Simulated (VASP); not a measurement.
# SnO in VASP: notebook

Runs on SnO. Level: PBE+D3(BJ). Tasks: single point.

All numbers are computed with VASP 6.6.1; they aren't measurements. Logs are shortened: lines on timing, memory, paths and dates and some standing lists are left out, and cuts for length are marked.

**1. The cell of the first run**

The cell holds a slab with vacuum, 8 atoms: a = 3.940 Å, b = 3.376 Å, c = 22.827 Å, α = 90.00°, β = 90.00°, γ = 90.00°.

**2. Single point, PBE+D3(BJ) (layers slid over each other)**

The input, INCAR:

```
ALGO = Normal
DIPOL = 0.5 0.5 0.397
EDIFF = 1E-6
ENCUT = 520
GGA = PE
GGA_COMPAT = F
IDIPOL = 3
ISIF = 2
ISMEAR = 0
IVDW = 12
LASPH = T
LCHARG = T
LDIPOL = T
LELF = T
LREAL = F
LVACPOTAV = T
LVHAR = T
LWAVE = F
NBANDS = 50
NELM = 120
NELMDL = -8
PREC = Accurate
SIGMA = 0.05
```

The input, KPOINTS:

```
k-points
0
Gamma
  7 8 1
```

The input, POSCAR:

```
SnO
1.0
    3.9397257363      0.0000000000      0.0000000000
    0.0000000000      3.3762903393      0.0000000000
    0.0000000000      0.0000000000     22.8268120960
Sn O
4 4
Direct
    0.1289479772      0.2500000000      0.3138154385
    0.6289479772      0.7500000000      0.1971365945
    0.9622813105      1.0833333333      0.5969651846
    0.4622813105      0.5833333333      0.4802863405
    0.4310520228      0.7500000000      0.2846288094
   -0.0689479772      0.2500000000      0.2263232236
    0.6601772649      0.5833333333      0.5677785554
    1.1601772649      1.0833333333      0.5094729697
```

Potentials or basis: VASP PAW PBE potentials, release 64 (Sn_d, O).

Command:

```
$ cat potpaw_PBE.64/Sn_d/POTCAR potpaw_PBE.64/O/POTCAR > POTCAR
$ mpirun -np 1 vasp_std > vasp.out
```

OUTCAR:

```text
EDIFF = 1E-6
   ENCUT = 520
   GGA = PE
   ISIF = 2
   ISMEAR = 0
   IVDW = 12
   LASPH = T
   LREAL = F
   NELM = 120
   NELMDL = -8
   PREC = Accurate
 IVDW          = 12

 ion  position               nearest neighbor table
   1  0.129  0.250  0.314-   6 2.14   5 2.17   5 2.17   2 3.72   2 3.72   2 3.72   2 3.72
   2  0.629  0.750  0.197-   5 2.14   6 2.17   6 2.17   1 3.72   1 3.72   1 3.72   1 3.72
   3  0.962  0.083  0.597-   8 2.14   7 2.17   7 2.17   4 3.72   4 3.72   4 3.72   4 3.72
   4  0.462  0.583  0.480-   7 2.14   8 2.17   8 2.17   3 3.72   3 3.72   3 3.72   3 3.72
   5  0.431  0.750  0.285-   2 2.14   1 2.17   1 2.17
   6  0.931  0.250  0.226-   1 2.14   2 2.17   2 2.17
   7  0.660  0.583  0.568-   4 2.14   3 2.17   3 2.17
   8  0.160  0.083  0.509-   3 2.14   4 2.17   4 2.17

  LATTYP: Found a simple orthorhombic cell.
 ALAT       =     3.3762903393
 B/A-ratio  =     1.1668800193
 C/A-ratio  =     6.7609150286

  Lattice vectors:

 A1 = (   0.0000000000,  -3.3762903393,   0.0000000000)
 A2 = (   3.9397257363,   0.0000000000,   0.0000000000)
 A3 = (   0.0000000000,   0.0000000000,  22.8268120960)

Analysis of symmetry for initial positions (statically):
=====================================================================
 Subroutine PRICEL returns:
 Original cell was already a primitive cell.

 Routine SETGRP: Setting up the symmetry group for a
 simple orthorhombic supercell.

 Subroutine GETGRP returns: Found  2 space group operations
 (whereof  1 operations were pure point group operations)
 out of a pool of  8 trial point group operations.

The static configuration has the point symmetry C_1 .
 The point group associated with its full space group is S_2 .

Analysis of symmetry for dynamics (positions and initial velocities):
=====================================================================
 Subroutine PRICEL returns:
 Original cell was already a primitive cell.

 Routine SETGRP: Setting up the symmetry group for a
 simple orthorhombic supercell.

 Subroutine GETGRP returns: Found  2 space group operations
 (whereof  1 operations were pure point group operations)
 out of a pool of  8 trial point group operations.

The dynamic configuration has the point symmetry C_1 .
 The point group associated with its full space group is S_2 .

 Subroutine INISYM returns: Found  2 space group operations
 (whereof  1 operations are pure point group operations),
 and found     1 'primitive' translations

----------------------------------------------------------------------------------------

                                     Primitive cell

  volume of cell :     303.6344

  direct lattice vectors                    reciprocal lattice vectors
     3.939725736  0.000000000  0.000000000     0.253824775  0.000000000  0.000000000
     0.000000000  3.376290339  0.000000000     0.000000000  0.296183059  0.000000000
     0.000000000  0.000000000 22.826812096     0.000000000  0.000000000  0.043808132

  length of vectors
     3.939725736  3.376290339 22.826812096     0.253824775  0.296183059  0.043808132

  position of ions in fractional coordinates (direct lattice)
     0.128947977  0.250000000  0.313815439
     0.628947977  0.750000000  0.197136595
     0.962281311  0.083333333  0.596965185
     0.462281311  0.583333333  0.480286341
     0.431052023  0.750000000  0.284628809
     0.931052023  0.250000000  0.226323224
     0.660177265  0.583333333  0.567778555
     0.160177265  0.083333333  0.509472970

  ion indices of the primitive-cell ions
   primitive index   ion index
                 1           1
                 2           2
                 3           3
                 4           4
                 5           5
                 6           6
                 7           7
                 8           8

----------------------------------------------------------------------------------------

 KPOINTS: k-points

Automatic generation of k-mesh.
 Grid dimensions read from file:
 generate k-points for:    7    8    1

 Generating k-lattice:

  Cartesian coordinates                     Fractional coordinates (reciprocal lattice)
     0.036260682  0.000000000  0.000000000     0.142857143  0.000000000  0.000000000
     0.000000000  0.037022882  0.000000000     0.000000000  0.125000000  0.000000000
     0.000000000  0.000000000  0.043808132     0.000000000  0.000000000  1.000000000

  Length of vectors
     0.036260682  0.037022882  0.043808132

  Shift w.r.t. Gamma in fractional coordinates (k-lattice)
     0.000000000  0.000000000  0.000000000

 Subroutine IBZKPT returns following result:
 ===========================================

 Found     29 irreducible k-points:

 Following reciprocal coordinates:
            Coordinates               Weight
  0.000000  0.000000  0.000000      1.000000
  0.142857  0.000000  0.000000      2.000000
  0.285714  0.000000  0.000000      2.000000
  0.428571  0.000000  0.000000      2.000000
  0.000000  0.125000  0.000000      2.000000
  0.142857  0.125000  0.000000      2.000000
[... 16 lines left out ...]
 -0.285714  0.375000  0.000000      2.000000
  0.428571  0.375000  0.000000      2.000000
 [... further k-points ...]
   k-points           NKPTS =     29   k-points in BZ     NKDIM =     29   number of bands    NBANDS=     50
   number of dos      NEDOS =    301   number of ions     NIONS =      8
   total plane-waves  NPLWV = 151200
   dimension x,y,z NGX =    30 NGY =   28 NGZ =  180
   dimension x,y,z NGXF=    60 NGYF=   56 NGZF=  360
   ions per type =               4   4
   NGX,Y,Z   is equivalent  to a cutoff of  12.66, 13.79, 13.11 a.u.
   NGXF,Y,Z  is equivalent  to a cutoff of  25.32, 27.57, 26.22 a.u.
 SYSTEM =  unknown system
   PREC   = accura    normal or accurate (medium, high low for compatibility)
   ISTART =      0    job   : 0-new  1-cont  2-samecut
   ICHARG =      2    charge: 1-file 2-atom 10-const
   ISPIN  =      1    spin polarized calculation?
   LNONCOLLINEAR =      F non collinear calculations
   LSORBIT =      F    spin-orbit coupling
   LASPH  =      T    aspherical Exc in radial PAW
   ENCUT  =  520.0 eV  38.22 Ry    6.18 a.u.   7.33  6.28 42.44*2*pi/ulx,y,z
   NELM   =    120;   NELMIN=  2; NELMDL= -8     # of ELM steps
   EDIFF  = 0.1E-05   stopping-criterion for ELM
   LREAL  =      F    real-space projection
   EDIFFG = 0.1E-04   stopping-criterion for IOM
   NSW    =      0    number of steps for IOM
   IBRION =     -1    ionic relax: 0-MD 1-quasi-New 2-CG
   NFREE  =      0    steps in history (QN), initial steepest desc. (CG)
   ISIF   =      2    stress and relaxation
   ISYM   =      2    0-nonsym 1-usesym 2-fastsym
   POTIM  = 0.5000    time-step for ionic-motion
   TEBEG  =    0.0;   TEEND  =   0.0 temperature during run
   PSTRESS=    0.0 pullay stress
   NELECT =      80.0000    total number of electrons
   NUPDOWN=      -1.0000    fix difference up-down
   EMIN   =  10.00;   EMAX   =-10.00  energy-range for DOS
   EFERMI =   0.00;   METHOD = LEGACY
   ISMEAR =     0;   SIGMA  =   0.05  broadening in eV -4-tet -1-fermi 0-gaus
   EFERMI_NEDOS =   21; number of points for ismear=-14 and -15
   IALGO  =     38    algorithm
   IMIX   =      4    mixing-type and parameters
     AMIX     =   0.40;   BMIX     =  1.00
     AMIX_MAG =   1.60;   BMIX_MAG =  1.00
  volume/ion in A,a.u.               =      37.95       256.13
  Fermi-wavevector in a.u.,A,eV,Ry     =   1.049513  1.983292 14.986511  1.101477
  Thomas-Fermi vector in A             =   2.184479
   LORBIT       =      0    0 simple, 1 ext, 2 COOP (PROOUT), +10 PAW based schemes
   GGA     = PE    functional components
   LHFCALC =     F    Hartree Fock is set to
   AEXX    =    0.0000 exact exchange contribution
   IVDW    =    12    specifies the selected vdW correction
   LEPSILON=     F    determine dielectric tensor
   LRPA    =     F    only Hartree local field effects (RPA)
 non-spin polarized calculation
 Gauss-broadening in eV      SIGMA  =   0.05
  energy-cutoff  :      520.00
  volume of cell :      303.63
 maximum number of plane-waves:      8229
 NGX is ok and might be reduce to    30
   NGX = 15   NGY = 13   NGZ = 85

 dipolmoment           0.000000      0.000000      0.000307 electrons x Angstroem

 number of electron      80.0000012 magnetization

 dipolmoment           0.000000      0.000000     -0.000007 electrons x Angstroem

 Free energy of the ion-electron system (eV)
  ---------------------------------------------------
  ext. energy  EPLUGINS =         0.00000000
  ---------------------------------------------------
  free energy    TOTEN  =       -44.79234929 eV

  energy without entropy =      -44.79234929  energy(sigma->0) =      -44.79234929

 E-fermi :   0.1279     XC(G=0):  -5.5535

 val. band max:       -0.1721678560   @ k =   0.2857   0.3750   0.0000
 cond. band min:       2.1464285092   @ k =   0.4286   0.0000   0.0000
 fundamental gap:      2.3185963652
 Fermi energy:         0.1279062255

 k-point     1 :       0.0000    0.0000    0.0000
  band No.  band energies     occupation
      1     -20.8373      2.00000
      2     -20.8363      2.00000
      3     -20.5290      2.00000
      4     -20.5289      2.00000
      5     -20.4649      2.00000
      6     -20.4642      2.00000
[... 42 lines left out ...]
     49       6.0298      0.00000
     50       6.4050      0.00000

 k-point     2 :       0.1429    0.0000    0.0000
  band No.  band energies     occupation
      1     -20.8267      2.00000
      2     -20.8257      2.00000
      3     -20.5450      2.00000
      4     -20.5447      2.00000
      5     -20.4584      2.00000
      6     -20.4576      2.00000
[... 1158 lines left out ...]
 k-point    24 :       0.4286    0.3750    0.0000
  band No.  band energies     occupation
      1     -20.8213      2.00000
      2     -20.8206      2.00000
      3     -20.7997      2.00000
      4     -20.7992      2.00000
      5     -20.4338      2.00000
      6     -20.4326      2.00000
[... 42 lines left out ...]
     49       6.3932      0.00000
     50       6.5181      0.00000

 [... further k-points ...]

------------------------ aborting loop because EDIFF is reached ----------------------------------------

 Edisp (eV)   -1.35579

 E8    (eV) :    -0.6028

  FORCE on cell =-STRESS in cart. coord.  units (eV):
  Direction    XX          YY          ZZ          XY          YZ          ZX
  --------------------------------------------------------------------------------------
  -------------------------------------------------------------------------------------
  Total      -0.03536    -0.04061    -0.20189    -0.03653     0.04344     0.07063
  in kB      -0.18660    -0.21428    -1.06530    -0.19276     0.22924     0.37269
  external pressure =       -0.49 kB  Pullay stress =        0.00 kB

 VOLUME and BASIS-vectors are now :
 -----------------------------------------------------------------------------
  energy-cutoff  :      520.00
  volume of cell :      303.63
      direct lattice vectors                 reciprocal lattice vectors
     3.939725736  0.000000000  0.000000000     0.253824775  0.000000000  0.000000000
     0.000000000  3.376290339  0.000000000     0.000000000  0.296183059  0.000000000
     0.000000000  0.000000000 22.826812096     0.000000000  0.000000000  0.043808132

 POSITION                                       TOTAL-FORCE (eV/Angst)
 -----------------------------------------------------------------------------------
      0.50802      0.84407      7.16341        -0.023674     -0.010986      0.185739
      2.47788      2.53222      4.50000        -0.030395     -0.002297     -0.062888
      3.79112      0.28136     13.62681         0.030395      0.002297      0.062888
      1.82126      1.96950     10.96341         0.023674      0.010986     -0.185739
      1.69823      2.53222      6.49717         0.024217     -0.003887      0.008456
      3.66809      0.84407      5.16624         0.022424      0.005226     -0.016611
      2.60092      1.96950     12.96057        -0.022424     -0.005226      0.016611
      0.63105      0.28136     11.62964        -0.024217      0.003887     -0.008456
 -----------------------------------------------------------------------------------
    total drift:                                0.000229     -0.000151     -0.000479

  FREE ENERGIE OF THE ION-ELECTRON SYSTEM (eV)
  ---------------------------------------------------
  free  energy   TOTEN  =       -46.1481349182 eV

  energy  without entropy=      -46.1481349182  energy(sigma->0) =      -46.14813492

 vacuum level on the upper side and lower side of the slab         5.106         5.106
```

It took 28 min on 1 thread of Intel Xeon 8259CL, shared host; peak memory 0.61 GiB.

What came out:

* Free energy: -46.1481 eV
* Largest force: 0.188 eV/Å
* Band gap on the k mesh: 2.32 eV (least direct gap 2.50 eV)
* Dispersion energy per atom: -0.169 eV

Forces in eV/Å, atoms in the order of the input:
```
Sn  -0.024 -0.011  0.186
Sn  -0.030 -0.002 -0.063
Sn   0.030  0.002  0.063
Sn   0.024  0.011 -0.186
O    0.024 -0.004  0.008
O    0.022  0.005 -0.017
O   -0.022 -0.005  0.017
O   -0.024  0.004 -0.008
```

Caveat: the cell differs from its parent crystal (layers slid over each other); spin-orbit coupling is left out, which moves the levels of the heavy elements.

**3. Single point, PBE+D3(BJ) (layers slid over each other)**

The input, INCAR:

```
SYSTEM = SnO
PREC     = Accurate       ! precision mode
ENCUT    = 520            ! plane-wave cutoff, eV
EDIFF    = 1E-6           ! SCF threshold, eV
ISMEAR   = 0              ! smearing method
SIGMA    = 0.05           ! smearing width, eV
LREAL    = .False.        ! projectors in reciprocal space
LASPH    = .True.         ! aspherical terms in the spheres
NELM     = 120            ! most SCF steps
ALGO     = Normal         ! electronic algorithm
ISIF     = 2              ! what is computed and relaxed
LWAVE    = .False.        ! write WAVECAR
LCHARG   = .False.        ! write CHGCAR
LDIPOL   = .True.       
IDIPOL   = 3            
DIPOL    = 0.5 0.5 0.397
GGA      = PE             ! functional
IVDW     = 12             ! dispersion correction
NBANDS   = 50             ! bands
GGA_COMPAT= .False.      
NELMDL   = -8
```

The input, KPOINTS:

```
regular mesh
0
Gamma
  7 8 1
  0 0 0
```

The input, POSCAR:

```
SnO
1.0
    3.9397257363      0.0000000000      0.0000000000
    0.0000000000      3.3762903393      0.0000000000
    0.0000000000      0.0000000000     22.8268120960
Sn O
4 4
Direct
    0.1289479772      0.2500000000      0.3138154385
    0.6289479772      0.7500000000      0.1971365945
    1.2956146439      1.0833333333      0.5969651846
    0.7956146439      0.5833333333      0.4802863405
    0.4310520228      0.7500000000      0.2846288094
   -0.0689479772      0.2500000000      0.2263232236
    0.9935105983      0.5833333333      0.5677785554
    1.4935105983      1.0833333333      0.5094729697
```

Potentials or basis: VASP PAW PBE potentials, release 64 (Sn_d, O).

Command:

```
$ cat potpaw_PBE.64/Sn_d/POTCAR potpaw_PBE.64/O/POTCAR > POTCAR
$ mpirun -np 1 vasp_std > vasp.out
```

It took 22 min on 1 thread of Intel Xeon 8259CL, shared host; peak memory 0.61 GiB.

It converged, with:

```yaml
Free_energy: -46.1184 eV
Largest_force: 0.119 eV/Å
Band_gap_on_the_k_mesh: 2.16 eV (least direct gap 2.50 eV)
Dispersion_energy_per_atom: -0.169 eV
```

Forces in eV/Å, atoms in the order of the input:
```
Sn  -0.006 -0.030  0.115
Sn  -0.027 -0.004 -0.070
Sn   0.027  0.004  0.070
Sn   0.006  0.030 -0.115
O    0.054 -0.020  0.028
O    0.019  0.006 -0.018
O   -0.019 -0.006  0.018
O   -0.054  0.020 -0.028
```

Levels at points of the mesh, in eV from the valence-band top:
```csv
k point,band 36,band 37,band 38,band 39,band 40,band 41,band 42,band 43,band 44,band 45
"(0.00, 0.00, 0.00)",-2.17,-1.57,-1.48,-0.65,-0.07,3.31,3.46,3.52,4.36,4.78
"(0.00, 0.50, 0.00)",-2.13,-0.83,-0.44,-0.44,-0.22,2.28,2.46,2.52,2.76,6.06
```

Caveat: the cell differs from its parent crystal (layers slid over each other); spin-orbit coupling is left out, which moves the levels of the heavy elements.
